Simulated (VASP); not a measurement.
# ZnSnP2 (I-42d) in VASP: relaxation of cell and atoms with PBE

Aim: the relaxation of cell and atoms of ZnSnP2 with PBE.

All numbers are computed with VASP 6.6.1; they aren't measurements. Logs are shortened: lines on timing, memory, paths and dates and some standing lists are left out, and cuts for length are marked.

### Step 1. The cell of the first run

It takes space group I-42d (No. 122, tetragonal). The conventional cell has a = 5.648 Å, b = 5.648 Å, c = 11.324 Å, α = 90.00°, β = 90.00°, γ = 90.00°. Within 3.1 Å of Zn (site symmetry -4) lie 4 P at 2.38 Å. Within 3.3 Å of Sn (site symmetry -4) lie 4 P at 2.52 Å. P (site symmetry 2) has 2 Zn at 2.38 Å and 2 Sn at 2.52 Å within 3.1 Å.

### Step 2. Relaxation of cell and atoms, PBE

The input, INCAR:

```
PREC     = Accurate       # precision mode
ENCUT    = 500            # plane-wave cutoff, eV
EDIFF    = 1E-7           # SCF threshold, eV
ISMEAR   = 0              # smearing method
SIGMA    = 0.02           # smearing width, eV
LREAL    = F              # projectors in reciprocal space
LASPH    = T              # aspherical terms in the spheres
NELM     = 120            # most SCF steps
ALGO     = Normal         # electronic algorithm
ISIF     = 3              # what is computed and relaxed
LWAVE    = F              # write WAVECAR
LCHARG   = F              # write CHGCAR
GGA      = PE             # functional
IBRION   = 2              # ionic algorithm
NSW      = 100            # ionic steps
EDIFFG   = -0.005         # ionic threshold
GGA_COMPAT= F            
NELMIN   = 4
```

The input, KPOINTS:

```
regular mesh
0
Gamma
  8 8 8
```

The input, POSCAR:

```
ZnSnP2
1.0
   -2.8237507040      2.8237507040      5.6621699048
    2.8237507040     -2.8237507040      5.6621699048
    2.8237507040      2.8237507040     -5.6621699048
Zn Sn P
2 2 4
Direct
    0.7500000000      0.2500000000      0.5000000000
    0.0000000000      0.0000000000      0.0000000000
    0.2500000000      0.7500000000      0.5000000000
    0.5000000000      0.5000000000      0.0000000000
    0.3750000000      0.3536230800      0.4786230800
    0.6463769200      0.1250000000      0.0213769200
    0.1036230800      0.6250000000      0.9786230800
    0.8750000000      0.8963769200      0.5213769200
```

Potentials or basis: VASP PAW PBE potentials, release 64 (Zn, Sn_d, P).

Run with:

```console
cat potpaw_PBE.64/Zn/POTCAR potpaw_PBE.64/Sn_d/POTCAR potpaw_PBE.64/P/POTCAR > POTCAR
mpirun -np 1 vasp_std > vasp.out
```

OUTCAR:

```text
PREC = Accurate
   ENCUT = 500
   EDIFF = 1E-7
   ISMEAR = 0
   LREAL = F
   LASPH = T
   NELM = 120
   ISIF = 3
   GGA = PE
   IBRION = 2
   NSW = 100
   EDIFFG = -0.005
   NELMIN = 4

 ion  position               nearest neighbor table
   1  0.750  0.250  0.500-   5 2.38   6 2.38   7 2.38   8 2.38
   2  0.000  0.000  0.000-   5 2.38   6 2.38   7 2.38   8 2.38
   3  0.250  0.750  0.500-   6 2.52   5 2.52   8 2.52   7 2.52
   4  0.500  0.500  0.000-   8 2.52   6 2.52   7 2.52   5 2.52
   5  0.375  0.354  0.479-   1 2.38   2 2.38   4 2.52   3 2.52
   6  0.646  0.125  0.021-   1 2.38   2 2.38   3 2.52   4 2.52
   7  0.104  0.625  0.979-   1 2.38   2 2.38   3 2.52   4 2.52
   8  0.875  0.896  0.521-   1 2.38   2 2.38   4 2.52   3 2.52

  LATTYP: Found a body centered tetragonal cell.
 ALAT       =     5.6475014080
 C/A-ratio  =     2.0051946855

  Lattice vectors:

 A1 = (  -2.8237507040,   2.8237507040,   5.6621699048)
 A2 = (   2.8237507040,  -2.8237507040,   5.6621699048)
 A3 = (   2.8237507040,   2.8237507040,  -5.6621699048)

Analysis of symmetry for initial positions (statically):
=====================================================================
 Subroutine PRICEL returns:
 Original cell was already a primitive cell.

 Routine SETGRP: Setting up the symmetry group for a
 body centered tetragonal supercell.

 Subroutine GETGRP returns: Found  8 space group operations
 (whereof  4 operations were pure point group operations)
 out of a pool of 16 trial point group operations.

The static configuration has the point symmetry S_4 .
 The point group associated with its full space group is D_2d.

Analysis of symmetry for dynamics (positions and initial velocities):
=====================================================================
 Subroutine PRICEL returns:
 Original cell was already a primitive cell.

 Routine SETGRP: Setting up the symmetry group for a
 body centered tetragonal supercell.

 Subroutine GETGRP returns: Found  8 space group operations
 (whereof  4 operations were pure point group operations)
 out of a pool of 16 trial point group operations.

The dynamic configuration has the point symmetry S_4 .
 The point group associated with its full space group is D_2d.

 Subroutine INISYM returns: Found  8 space group operations
 (whereof  4 operations are pure point group operations),
 and found     1 'primitive' translations

----------------------------------------------------------------------------------------

                                     Primitive cell

  volume of cell :     180.5908

  direct lattice vectors                    reciprocal lattice vectors
    -2.823750704  2.823750704  5.662169905     0.000000000  0.177069456  0.088305369
     2.823750704 -2.823750704  5.662169905     0.177069456  0.000000000  0.088305369
     2.823750704  2.823750704 -5.662169905     0.177069456  0.177069456  0.000000000

  length of vectors
     6.928730339  6.928730339  6.928730339     0.197867204  0.197867204  0.250414026

  position of ions in fractional coordinates (direct lattice)
     0.750000000  0.250000000  0.500000000
     0.000000000  0.000000000  0.000000000
     0.250000000  0.750000000  0.500000000
     0.500000000  0.500000000  0.000000000
     0.375000000  0.353623080  0.478623080
     0.646376920  0.125000000  0.021376920
     0.103623080  0.625000000  0.978623080
     0.875000000  0.896376920  0.521376920

  ion indices of the primitive-cell ions
   primitive index   ion index
                 1           1
                 2           2
                 3           3
                 4           4
                 5           5
                 6           6
                 7           7
                 8           8

----------------------------------------------------------------------------------------

 KPOINTS: regular mesh

Automatic generation of k-mesh.
 Grid dimensions read from file:
 generate k-points for:    8    8    8

 Generating k-lattice:

  Cartesian coordinates                     Fractional coordinates (reciprocal lattice)
     0.000000000  0.022133682  0.011038171     0.125000000  0.000000000 -0.000000000
     0.022133682  0.000000000  0.011038171     0.000000000  0.125000000 -0.000000000
     0.022133682  0.022133682  0.000000000     0.000000000  0.000000000  0.125000000

  Length of vectors
     0.024733400  0.024733400  0.031301753

  Shift w.r.t. Gamma in fractional coordinates (k-lattice)
     0.000000000  0.000000000  0.000000000

 Subroutine IBZKPT returns following result:
 ===========================================

 Found     59 irreducible k-points:

 Following reciprocal coordinates:
            Coordinates               Weight
  0.000000  0.000000  0.000000      1.000000
  0.125000  0.000000 -0.000000      8.000000
  0.250000  0.000000 -0.000000      8.000000
  0.375000  0.000000  0.000000      8.000000
  0.500000  0.000000 -0.000000      4.000000
  0.125000  0.125000 -0.000000      8.000000
[... 16 lines left out ...]
  0.250000  0.125000  0.125000     16.000000
  0.375000  0.125000  0.125000      8.000000
 [... further k-points ...]
   k-points           NKPTS =     59   k-points in BZ     NKDIM =     59   number of bands    NBANDS=     43
   number of dos      NEDOS =    301   number of ions     NIONS =      8
   total plane-waves  NPLWV = 157464
   dimension x,y,z NGX =    54 NGY =   54 NGZ =   54
   dimension x,y,z NGXF=   108 NGYF=  108 NGZF=  108
   ions per type =               2   2   4
   NGX,Y,Z   is equivalent  to a cutoff of  12.96, 12.96, 12.96 a.u.
   NGXF,Y,Z  is equivalent  to a cutoff of  25.91, 25.91, 25.91 a.u.
 SYSTEM =  unknown system
   PREC   = accura    normal or accurate (medium, high low for compatibility)
   ISTART =      0    job   : 0-new  1-cont  2-samecut
   ICHARG =      2    charge: 1-file 2-atom 10-const
   ISPIN  =      1    spin polarized calculation?
   LNONCOLLINEAR =      F non collinear calculations
   LSORBIT =      F    spin-orbit coupling
   LASPH  =      T    aspherical Exc in radial PAW
   ENCUT  =  500.0 eV  36.75 Ry    6.06 a.u.  12.63 12.63 12.63*2*pi/ulx,y,z
   NELM   =    120;   NELMIN=  4; NELMDL= -5     # of ELM steps
   EDIFF  = 0.1E-06   stopping-criterion for ELM
   LREAL  =      F    real-space projection
   EDIFFG = -.5E-02   stopping-criterion for IOM
   NSW    =    100    number of steps for IOM
   IBRION =      2    ionic relax: 0-MD 1-quasi-New 2-CG
   NFREE  =      1    steps in history (QN), initial steepest desc. (CG)
   ISIF   =      3    stress and relaxation
   ISYM   =      2    0-nonsym 1-usesym 2-fastsym
   POTIM  = 0.5000    time-step for ionic-motion
   TEBEG  =    0.0;   TEEND  =   0.0 temperature during run
   PSTRESS=    0.0 pullay stress
   NELECT =      72.0000    total number of electrons
   NUPDOWN=      -1.0000    fix difference up-down
   EMIN   =  10.00;   EMAX   =-10.00  energy-range for DOS
   EFERMI =   0.00;   METHOD = LEGACY
   ISMEAR =     0;   SIGMA  =   0.02  broadening in eV -4-tet -1-fermi 0-gaus
   EFERMI_NEDOS =   21; number of points for ismear=-14 and -15
   IALGO  =     38    algorithm
   IMIX   =      4    mixing-type and parameters
     AMIX     =   0.40;   BMIX     =  1.00
     AMIX_MAG =   1.60;   BMIX_MAG =  1.00
  volume/ion in A,a.u.               =      22.57       152.34
  Fermi-wavevector in a.u.,A,eV,Ry     =   1.204908  2.276945 19.752975  1.451803
  Thomas-Fermi vector in A             =   2.340619
   LORBIT       =      0    0 simple, 1 ext, 2 COOP (PROOUT), +10 PAW based schemes
   GGA     = PE    functional components
   LHFCALC =     F    Hartree Fock is set to
   AEXX    =    0.0000 exact exchange contribution
   IVDW    =     0    specifies the selected vdW correction
   LEPSILON=     F    determine dielectric tensor
   LRPA    =     F    only Hartree local field effects (RPA)
 conjugate gradient relaxation of ions
 non-spin polarized calculation
 Gauss-broadening in eV      SIGMA  =   0.02
  energy-cutoff  :      500.00
  volume of cell :      180.59
 maximum number of plane-waves:      4608
 NGX is ok and might be reduce to    54

--------------------------------------- Ionic step        1  -------------------------------------------

 number of electron      72.0000017 magnetization

 Free energy of the ion-electron system (eV)
  ---------------------------------------------------
  ext. energy  EPLUGINS =         0.00000000
  ---------------------------------------------------
  free energy    TOTEN  =       -33.02342691 eV

  energy without entropy =      -33.02342691  energy(sigma->0) =      -33.02342691

 E-fermi :   4.7925     XC(G=0):  -9.5456

 val. band max:        4.6886491534   @ k =   0.0000   0.0000   0.0000
 cond. band min:       5.5433698872   @ k =   0.0000   0.0000   0.0000
 fundamental gap:      0.8547207338
 Fermi energy:         4.7924991259

 k-point     1 :       0.0000    0.0000    0.0000
  band No.  band energies     occupation
      1     -16.8802      2.00000
      2     -16.8802      2.00000
      3     -16.8801      2.00000
      4     -16.8606      2.00000
      5     -16.8496      2.00000
      6     -16.8496      2.00000
[... 1260 lines left out ...]
  energy  without entropy=      -33.0581602341  energy(sigma->0) =      -33.05816023

--------------------------------------- Ionic step        5  -------------------------------------------

 number of electron      72.0000019 magnetization

 Free energy of the ion-electron system (eV)
  ---------------------------------------------------
  ext. energy  EPLUGINS =         0.00000000
  ---------------------------------------------------
  free energy    TOTEN  =       -33.05817904 eV

  energy without entropy =      -33.05817904  energy(sigma->0) =      -33.05817904

 E-fermi :   4.5156     XC(G=0):  -9.4157

 val. band max:        4.3907332879   @ k =   0.0000   0.0000   0.0000
 cond. band min:       5.0848870402   @ k =   0.0000   0.0000   0.0000
 fundamental gap:      0.6941537523
 Fermi energy:         4.5156377148

 k-point     1 :       0.0000    0.0000    0.0000
  band No.  band energies     occupation
      1     -17.1317      2.00000
      2     -17.1317      2.00000
      3     -17.1314      2.00000
      4     -17.1142      2.00000
      5     -17.1046      2.00000
      6     -17.1046      2.00000
[... 1130 lines left out ...]
  FREE ENERGIE OF THE ION-ELECTRON SYSTEM (eV)
  ---------------------------------------------------
  free  energy   TOTEN  =       -33.0581790363 eV

  energy  without entropy=      -33.0581790363  energy(sigma->0) =      -33.05817904

 reached required accuracy - stopping structural energy minimisation
```

It took 26 min on 1 thread of Intel Xeon 6975P-C (Granite Rapids), shared host; peak memory 0.69 GiB.

What came out:

```yaml
Free_energy: -33.0582 eV
Relaxed_volume: 23.24 Å³/atom
Relaxed_cell: a = 6.996 Å, b = 6.996 Å, c = 6.996 Å, α = 131.90°, β = 131.90°, γ = 70.39°
Space_group_after_relaxing_to_0.1_Å: I-42d (No. 122)
Energy_gained_by_relaxing: 4.3 meV/atom
Ionic_steps: 5
Pressure_after_relaxing: 0.0 GPa
Largest_force_after_relaxing: 0.003 eV/Å
Band_gap_on_the_k_mesh: 0.69 eV
```

Forces in eV/Å, atoms in the order of the input:
```
Zn   0.000  0.000  0.000
Zn   0.000  0.000  0.000
Sn   0.000  0.000  0.000
Sn   0.000  0.000  0.000
P    0.003  0.000  0.000
P    0.000 -0.003  0.000
P    0.000  0.003  0.000
P   -0.003  0.000  0.000
```

The path:
```
step  energy change (eV)  largest force (eV/Å)  pressure (GPa)  volume (Å³)
   1              0.0000                0.0878            2.10       180.59
   2             -0.0278                0.0457           -0.86       188.45
   3             -0.0347                0.0065            0.01       185.95
   4             -0.0347                0.0082           -0.03       186.06
   5             -0.0348                0.0031            0.02       185.93
```

Final structure:
```
CELL_PARAMETERS angstrom
-2.85140 2.85140 5.71700
2.85140 -2.85140 5.71700
2.85140 2.85140 -5.71700
ATOMIC_POSITIONS crystal
Zn 0.75000 0.25000 0.50000
Zn 0.00000 0.00000 0.00000
Sn 0.25000 0.75000 0.50000
Sn 0.50000 0.50000 0.00000
P 0.37500 0.35316 0.47816
P 0.64684 0.12500 0.02184
P 0.10316 0.62500 0.97816
P 0.87500 0.89684 0.52184
```

Levels at points of the mesh, in eV from the valence-band top:
```
           k point  band 32  band 33  band 34  band 35  band 36  band 37  band 38  band 39  band 40  band 41
(0.00, 0.00, 0.00)    -2.40    -2.40     0.00     0.00     0.00     0.69     1.47     1.64     3.35     3.35
(0.50, 0.00, 0.00)    -2.33    -2.17    -1.80    -1.40    -0.93     2.39     2.57     2.79     3.71     3.72
(0.50, 0.50, 0.00)    -1.50    -1.04    -1.04    -0.76    -0.76     1.07     1.07     2.85     2.85     4.22
(0.50, 0.50, 0.50)    -2.52    -1.63    -1.63    -1.30    -1.30     1.39     1.39     1.46     1.46     2.32
```

Caveat: semilocal functionals underestimate gaps, and a narrow one can read as zero; spin-orbit coupling is left out, which moves the levels of the heavy elements. A k mesh can miss the band edges.
